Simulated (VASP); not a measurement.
# ScAg3B2 (P4mm) in VASP: single point with PBE

Aim: the single point of ScAg3B2 with PBE.

All numbers are computed with VASP 6.6.1; they aren't measurements. Logs are shortened: lines on timing, memory, paths and dates and some standing lists are left out, and cuts for length are marked.

### 1 The cell of the first run

Symmetry: P4mm, No. 99, tetragonal system. Conventional cell: a = 4.642 Å, b = 4.642 Å, c = 4.425 Å, α = 90.00°, β = 90.00°, γ = 90.00°. Sc (site symmetry 4mm) has 4 B at 2.32 Å and 12 Ag at 3.20 to 3.28 Å within 3.3 Å. Within 3.3 Å of Ag (site symmetry 4mm) lie 4 B at 2.32 Å and 8 Ag at 3.20 to 3.21 Å and 4 Sc at 3.28 Å. Ag (site symmetry 2mm) has 2 B at 2.21 Å within 2.9 Å. B (site symmetry 2mm) has 4 Ag at 2.21 to 2.32 Å and 2 Sc at 2.32 Å within 2.9 Å.

The cell was generated, and may not be a known phase.

### 2 Single point, PBE

INCAR reads:

```
ALGO     = Normal         # electronic algorithm
EDIFF    = 1E-6           # SCF threshold, eV
ENCUT    = 500            # plane-wave cutoff, eV
GGA      = PE             # functional
GGA_COMPAT= F            
ISIF     = 2              # what is computed and relaxed
ISMEAR   = 0              # smearing method
LASPH    = T              # aspherical terms in the spheres
LCHARG   = F              # write CHGCAR
LREAL    = F              # projectors in reciprocal space
LWAVE    = F              # write WAVECAR
NBANDS   = 34             # bands
NELM     = 120            # most SCF steps
PREC     = Accurate       # precision mode
SIGMA    = 0.2            # smearing width, eV
```

KPOINTS reads:

```
k-points
0
Gamma
  4 4 3
```

POSCAR reads:

```
ScAg3B2
1.0
    4.6422027738      0.0000000000      0.0000000000
    0.0000000000      4.6422027738      0.0000000000
    0.0000000000      0.0000000000      4.4250057697
Sc Ag B
1 3 2
Direct
    0.0000000000      0.0000000000      0.0712621929
    0.5000000000      0.5000000000      0.0680049594
    0.5000000000      0.0000000000      0.5700837723
    0.0000000000      0.5000000000      0.5700837723
    0.5000000000      0.0000000000      0.0701684965
    0.0000000000      0.5000000000      0.0701684965
```

Potentials or basis: VASP PAW PBE potentials, release 64 (Sc_sv, Ag, B).

On the command line:

```bash
> cat potpaw_PBE.64/Sc_sv/POTCAR potpaw_PBE.64/Ag/POTCAR potpaw_PBE.64/B/POTCAR > POTCAR
> mpirun -np 1 vasp_std > vasp.out
```

OUTCAR:

```text
EDIFF = 1E-6
   ENCUT = 500
   GGA = PE
   ISIF = 2
   ISMEAR = 0
   LASPH = T
   LREAL = F
   NELM = 120
   PREC = Accurate

 ion  position               nearest neighbor table
   1  0.000  0.000  0.071-   5 2.32   6 2.32   6 2.32   5 2.32   4 3.20   3 3.20   3 3.20   4 3.20
                             4 3.21   3 3.21   4 3.21   3 3.21   2 3.28   2 3.28   2 3.28   2 3.28
   2  0.500  0.500  0.068-   5 2.32   6 2.32   5 2.32   6 2.32   3 3.20   3 3.20   4 3.20   4 3.20
                             4 3.21   4 3.21   3 3.21   3 3.21   1 3.28   1 3.28   1 3.28   1 3.28
   3  0.500  0.000  0.570-   5 2.21   5 2.21   2 3.20   2 3.20   1 3.20   1 3.20   1 3.21   1 3.21
                             2 3.21   2 3.21   4 3.28   4 3.28   4 3.28   4 3.28
   4  0.000  0.500  0.570-   6 2.21   6 2.21   2 3.20   2 3.20   1 3.20   1 3.20   1 3.21   1 3.21
                             2 3.21   2 3.21   3 3.28   3 3.28   3 3.28   3 3.28
   5  0.500  0.000  0.070-   3 2.21   3 2.21   1 2.32   1 2.32   2 2.32   2 2.32
   6  0.000  0.500  0.070-   4 2.21   4 2.21   1 2.32   1 2.32   2 2.32   2 2.32

  LATTYP: Found a simple tetragonal cell.
 ALAT       =     4.6422027738
 C/A-ratio  =     0.9532125125

  Lattice vectors:

 A1 = (   4.6422027738,   0.0000000000,   0.0000000000)
 A2 = (   0.0000000000,   4.6422027738,   0.0000000000)
 A3 = (   0.0000000000,   0.0000000000,   4.4250057697)

Analysis of symmetry for initial positions (statically):
=====================================================================
 Subroutine PRICEL returns:
 Original cell was already a primitive cell.

 Routine SETGRP: Setting up the symmetry group for a
 simple tetragonal supercell.

 Subroutine GETGRP returns: Found  8 space group operations
 (whereof  8 operations were pure point group operations)
 out of a pool of 16 trial point group operations.

The static configuration has the point symmetry C_4v.

Analysis of symmetry for dynamics (positions and initial velocities):
=====================================================================
 Subroutine PRICEL returns:
 Original cell was already a primitive cell.

 Routine SETGRP: Setting up the symmetry group for a
 simple tetragonal supercell.

 Subroutine GETGRP returns: Found  8 space group operations
 (whereof  8 operations were pure point group operations)
 out of a pool of 16 trial point group operations.

The dynamic configuration has the point symmetry C_4v.

 Subroutine INISYM returns: Found  8 space group operations
[... 93 lines left out ...]
   LREAL  =      F    real-space projection
   EDIFFG = 0.1E-04   stopping-criterion for IOM
   NSW    =      0    number of steps for IOM
   IBRION =     -1    ionic relax: 0-MD 1-quasi-New 2-CG
   NFREE  =      0    steps in history (QN), initial steepest desc. (CG)
   ISIF   =      2    stress and relaxation
   ISYM   =      2    0-nonsym 1-usesym 2-fastsym
   POTIM  = 0.5000    time-step for ionic-motion
   TEBEG  =    0.0;   TEEND  =   0.0 temperature during run
   PSTRESS=    0.0 pullay stress
   NELECT =      50.0000    total number of electrons
   NUPDOWN=      -1.0000    fix difference up-down
   EMIN   =  10.00;   EMAX   =-10.00  energy-range for DOS
   EFERMI =   0.00;   METHOD = LEGACY
   ISMEAR =     0;   SIGMA  =   0.20  broadening in eV -4-tet -1-fermi 0-gaus
   EFERMI_NEDOS =   21; number of points for ismear=-14 and -15
   IALGO  =     38    algorithm
   IMIX   =      4    mixing-type and parameters
     AMIX     =   0.40;   BMIX     =  1.00
     AMIX_MAG =   1.60;   BMIX_MAG =  1.00
  volume/ion in A,a.u.               =      15.89       107.25
  Fermi-wavevector in a.u.,A,eV,Ry     =   1.320112  2.494650 23.710818  1.742696
  Thomas-Fermi vector in A             =   2.449962
   LORBIT       =      0    0 simple, 1 ext, 2 COOP (PROOUT), +10 PAW based schemes
   GGA     = PE    functional components
   LHFCALC =     F    Hartree Fock is set to
   AEXX    =    0.0000 exact exchange contribution
   IVDW    =     0    specifies the selected vdW correction
   LEPSILON=     F    determine dielectric tensor
   LRPA    =     F    only Hartree local field effects (RPA)
 non-spin polarized calculation
 Gauss-broadening in eV      SIGMA  =   0.20
  energy-cutoff  :      500.00
  volume of cell :       95.36
 maximum number of plane-waves:      2431
 NGX is ok and might be reduce to    36

 number of electron      49.9999997 magnetization

 Free energy of the ion-electron system (eV)
  ---------------------------------------------------
  ext. energy  EPLUGINS =         0.00000000
  ---------------------------------------------------
  free energy    TOTEN  =       -25.31723563 eV

  energy without entropy =      -25.25093701  energy(sigma->0) =      -25.28408632

 E-fermi :   6.1211     XC(G=0): -11.1849

 val. band max:        6.1119139135   @ k =   0.2500   0.2500   0.3333
 cond. band min:       6.2385303517   @ k =   0.5000   0.2500   0.3333
 fundamental gap:      0.1266164382
 Fermi energy:         6.1210878048

 k-point     1 :       0.0000    0.0000    0.0000
  band No.  band energies     occupation
      1     -42.6210      2.00000
      2     -21.5130      2.00000
      3     -21.2286      2.00000
      4     -21.2286      2.00000
      5      -3.4204      2.00000
      6      -2.1919      2.00000
[... 433 lines left out ...]
     33      11.6501      0.00000
     34      13.8806      0.00000

------------------------ aborting loop because EDIFF is reached ----------------------------------------

  FORCE on cell =-STRESS in cart. coord.  units (eV):
  Direction    XX          YY          ZZ          XY          YZ          ZX
  --------------------------------------------------------------------------------------
  -------------------------------------------------------------------------------------
  Total        0.2264529      0.2264529     -0.0872186      0.0000000      0.0000000     -0.0000000
  in kB        3.8047520      3.8047520     -1.4654047      0.0000000      0.0000000     -0.0000000
  external PRESSURE =       2.0480331 kB  Pullay stress =       0.0000000 kB

 VOLUME and BASIS-vectors are now :
 -----------------------------------------------------------------------------
  energy-cutoff  :      500.00
  volume of cell :       95.36
      direct lattice vectors                 reciprocal lattice vectors
     4.642202774  0.000000000  0.000000000     0.215414976  0.000000000  0.000000000
     0.000000000  4.642202774  0.000000000     0.000000000  0.215414976  0.000000000
     0.000000000  0.000000000  4.425005770     0.000000000  0.000000000  0.225988406

 POSITION                                       TOTAL-FORCE (eV/Angst)
 -----------------------------------------------------------------------------------
      0.00000      0.00000      0.31534         0.000000      0.000000     -0.014308
      2.32110      2.32110      0.30092         0.000000     -0.000000      0.009448
      2.32110      0.00000      2.52262         0.000000      0.000000      0.003795
      0.00000      2.32110      2.52262        -0.000000      0.000000      0.003795
      2.32110      0.00000      0.31050         0.000000      0.000000     -0.001365
      0.00000      2.32110      0.31050         0.000000      0.000000     -0.001365
 -----------------------------------------------------------------------------------
    total drift:                                0.000000      0.000000     -0.000314

  FREE ENERGIE OF THE ION-ELECTRON SYSTEM (eV)
  ---------------------------------------------------
  free  energy   TOTEN  =       -25.3172356277 eV

  energy  without entropy=      -25.2509370056  energy(sigma->0) =      -25.28408632
```

Wall time 20 s (1 thread of Intel Xeon 8481C, shared host); peak memory 0.21 GiB.

What came out:

```yaml
Free_energy: -25.3172 eV
Pressure: 0.2 GPa
Largest_force: 0.014 eV/Å
Band_gap_on_the_k_mesh: zero (bands 25 and 26 overlap by 1.35 eV)
```

Forces on the atoms (eV/Å):
```
Sc   0.000  0.000 -0.014
Ag   0.000  0.000  0.009
Ag   0.000  0.000  0.004
Ag   0.000  0.000  0.004
B    0.000  0.000 -0.001
B    0.000  0.000 -0.001
```

Caveat: the k points lie up to 0.47 Å⁻¹ apart, too coarse for converged energies and pressures of a metal.

The gap in the log of VASP goes by the Fermi energy; the results here count the filled bands.